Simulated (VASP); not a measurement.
A run of VASP 6.6.1 is set up as follows.

The input INCAR:

```
SYSTEM = FeRu
ALGO = Normal
EDIFF = 1E-6
ENCUT = 520
GGA = CA
ISIF = 2
ISMEAR = -1
LASPH = .TRUE.
LCHARG = .TRUE.
LDAU = .TRUE.
LDAUJ = 0 0
LDAUL = 2 -1
LDAUPRINT = 1
LDAUTYPE = 2
LDAUU = 6 0
LELF = .TRUE.
LMAXMIX = 4
LREAL = .FALSE.
LVHAR = .TRUE.
LWAVE = .FALSE.
NBANDS = 18
NELM = 150
PREC = Accurate
SIGMA = 0.05
```

KPOINTS

```
k-points
0
G
  12 12 7
  0 0 0
```

File POSCAR:

```
FeRu
1.0
    2.6428014205      0.0000000000      0.0000000000
   -1.3214007102      2.2887331673      0.0000000000
    0.0000000000      0.0000000000      4.0702270000
Fe Ru
1 1
Direct
    0.0000000000      0.0000000000      0.5000000000
    0.6666666667      0.3333333333      0.0000000000
```

Potentials or basis: VASP PAW LDA potentials, release 64 (Fe, Ru_pv).

Launch:

```console
$ cat potpaw_LDA.64/Fe/POTCAR potpaw_LDA.64/Ru_pv/POTCAR > POTCAR
$ mpirun -np 1 vasp_std > vasp.out
```

Task: Predict the pressure.

Result: -22.6 GPa.

Task: Predict the band gap on the k mesh.

Result: Zero (bands 11 and 12 overlap by 1.74 eV).

Stress tensor (GPa, compression positive):
```
-20.44   0.00   0.00
  0.00 -20.44   0.00
  0.00   0.00 -26.86
```

Caveat: the cell stands under tension; an empty level that is flat over the whole mesh can mark a ghost state of the potentials, or a narrow d or f band; the run has no spin polarisation; U without spin polarisation on a metal has little footing; the U is typed as a test and isn't derived for this compound. Spin polarisation is off, so any magnetic state and its effect on volume and gap are missing.

Timing: the LDA+U single point behind this (2 atoms in its input) needed 73 s on one MPI rank of Intel Xeon 8259CL. The machine was shared, so the time is rough.
